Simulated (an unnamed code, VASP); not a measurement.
**Two plane-wave programs on BaTiO3**

The input POSCAR:

```
BaTiO3
1.0
    4.0919046650      0.0000000000      0.0000000000
    0.0000000000      4.0919046650      0.0000000000
    0.0000000000      0.0000000000      5.0356130000
Ba Ti O
1 1 3
Direct
    0.0000000000      0.0000000000      0.0000000000
    0.5000000000      0.5000000000      0.5000000000
    0.0000000000      0.5000000000      0.5000000000
    0.5000000000      0.0000000000      0.5000000000
    0.0000000000      0.0000000000      0.5000000000
```

The input INCAR.step1:

```
PREC     = Accurate       # precision mode
ENCUT    = 660            # plane-wave cutoff, eV
ISMEAR   = -1             # smearing method
SIGMA    = 0.05           # smearing width, eV
LREAL    = F              # projectors in reciprocal space
LASPH    = T              # aspherical terms in the spheres
NELM     = 120            # most SCF steps
NBANDS   = 28             # bands
GGA      = PE             # functional
ALGO     = Normal         # electronic algorithm
EDIFF    = 1E-5           # SCF threshold, eV
LWAVE    = T              # write WAVECAR
LCHARG   = F              # write CHGCAR
GGA_COMPAT= F
```

The input INCAR.step2:

```
PREC     = Accurate       # precision mode
ENCUT    = 660            # plane-wave cutoff, eV
EDIFF    = 1E-6           # SCF threshold, eV
ISMEAR   = -1             # smearing method
SIGMA    = 0.05           # smearing width, eV
LREAL    = F              # projectors in reciprocal space
LASPH    = T              # aspherical terms in the spheres
NELM     = 120            # most SCF steps
ALGO     = Normal         # electronic algorithm
ISIF     = 2              # what is computed and relaxed
LWAVE    = F              # write WAVECAR
LCHARG   = F              # write CHGCAR
METAGGA  = R2SCAN         # meta-GGA
LMIXTAU  = T            
NBANDS   = 28             # bands
ISTART   = 1            
GGA_COMPAT= F
```

Contents of KPOINTS:

```
Automatic mesh
0
Gamma
  6 6 4
```

Input for the unnamed code:

```yaml
crystal:
  lattice:
    - [4.0919046649999995, 0.0, 0.0]
    - [0.0, 4.0919046649999995, 0.0]
    - [0.0, 0.0, 5.035613]
  atoms:
    - { symbol: Ba, position: [0.0, 0.0, 0.0] }
    - { symbol: Ti, position: [0.5, 0.5, 0.5] }
    - { symbol: O, position: [0.0, 0.5, 0.5] }
    - { symbol: O, position: [0.5, 0.0, 0.5] }
    - { symbol: O, position: [0.0, 0.0, 0.5] }
basis:
  ecutwfc: 625.861883657724
kpoints:
  mp_grid:
    grid: [6, 6, 4]
hamiltonian:
  xc: r2scan
scf:
  occupations:
    method: fermi_dirac
    width: 0.05
output:
  stress: true
```

Alike in both runs: task single point; functional r2SCAN; k mesh 6 × 6 × 4; occupations fermi-dirac, width 0.05 eV; no spin polarisation.

|  | VASP | unnamed code |
| --- | --- | --- |
| version | VASP 6.6.1 | unnamed code |
| potentials or method | VASP PAW PBE potentials, release 64 (Ba_sv, Ti_sv, O), cutoff 660 eV | plane waves, PAW |
| valence electrons in the cell | 40 | 40 |

|  | VASP | unnamed code | unnamed code less VASP |
| --- | --- | --- | --- |
| pressure (GPa) | -1.0 | -2.1 | -1.07 |
| traceless stress, the component that is largest in VASP (GPa) | -0.35 | -1.82 | -1.471 |

VASP's potentials were made for PBE, not for r2SCAN.

Spin-orbit coupling is off throughout.
